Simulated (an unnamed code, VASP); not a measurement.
## One calculation of Y, two programs

Contents of INCAR:

```
SYSTEM = Y
PREC     = Accurate       ! precision mode
ENCUT    = 520            ! plane-wave cutoff, eV
EDIFF    = 1E-6           ! SCF threshold, eV
ISMEAR   = 0              ! smearing method
SIGMA    = 0.3            ! smearing width, eV
LREAL    = .FALSE.        ! projectors in reciprocal space
LASPH    = .TRUE.         ! aspherical terms in the spheres
NELM     = 80             ! most SCF steps
ALGO     = Normal         ! electronic algorithm
ISIF     = 2              ! what is computed and relaxed
LWAVE    = .FALSE.        ! write WAVECAR
LCHARG   = .FALSE.        ! write CHGCAR
GGA      = PE             ! functional
NBANDS   = 18             ! bands
```

Contents of KPOINTS:

```
regular mesh
0
G
  10 10 6
  0 0 0
```

File POSCAR:

```
Y
1.0
    3.6535431712      0.0000000000      0.0000000000
   -1.8267715856      3.1640612001      0.0000000000
    0.0000000000      0.0000000000      5.6988610241
Y
2
Direct
    0.3333333333      0.6666666667      0.2500000000
    0.6666666667      0.3333333333      0.7500000000
```

Input for the unnamed code:

```yaml
crystal:
  lattice:
    - [3.6535431712, 0.0, 0.0]
    - [-1.8267715856, 3.1640612001, 0.0]
    - [0.0, 0.0, 5.6988610241]
  atoms:
    - { symbol: "Y", position: [0.3333333333, 0.6666666667, 0.25] }
    - { symbol: "Y", position: [0.6666666667, 0.3333333333, 0.75] }
hamiltonian:
  xc: pbe
  pseudopotentials:
    kind: paw
    paw:
      "Y": "pseudopotentials/Y.paw"
basis:
  ecutwfc: 420
  fft_grid_basis: typed
kpoints:
  mp_grid: { grid: [10, 10, 6], shift: [0, 0, 0] }
magnetization:
  spin_polarized: false
scf:
  occupations: { method: gaussian, width: 0.3 }
  lower_state_search: "off"
output:
  stress: true
```

Alike in both runs: task single point; functional PBE; k mesh 10 × 10 × 6; occupations gaussian, width 0.3 eV; no spin polarisation.

```csv
,VASP,unnamed code
version,VASP 6.6.1,unnamed code
potentials or method,"VASP PAW PBE potentials, release 64 (Y_sv)","plane waves (420 eV) with PAW, scalar-relativistic"
plane-wave cutoff (eV),520,420
valence electrons in the cell,22,22
```

|  | VASP | unnamed code | unnamed code less VASP |
| --- | --- | --- | --- |
| pressure (GPa) | -0.1 | 0.0 | +0.11 |
| traceless stress, the component that is largest in VASP (GPa) | 0.12 | 0.12 | -0.003 |

The functional is the same, so the differences come from potentials, cutoffs and numerics.

How long it took:

|  | unnamed code | VASP |
| --- | --- | --- |
| wall time | 3.8 s | not given |
| run on | 1 thread | 1 core |
| processor | Intel Xeon Platinum 8259CL (Skylake/Cascade Lake) | Intel Xeon 8259CL |
| launch command | `dft run input.yaml --threads 1 --pin off --max-ram 3584MiB --backend cpu --events-out ev --progress --plain --runs-dir out` | `mpirun -np 1 vasp_std > vasp.out` |

Each run was timed once on a host shared with other jobs, which can slow it. A run may also have computed things that aren't shown. The unnamed code was a development build. These times show the scale of the cost.
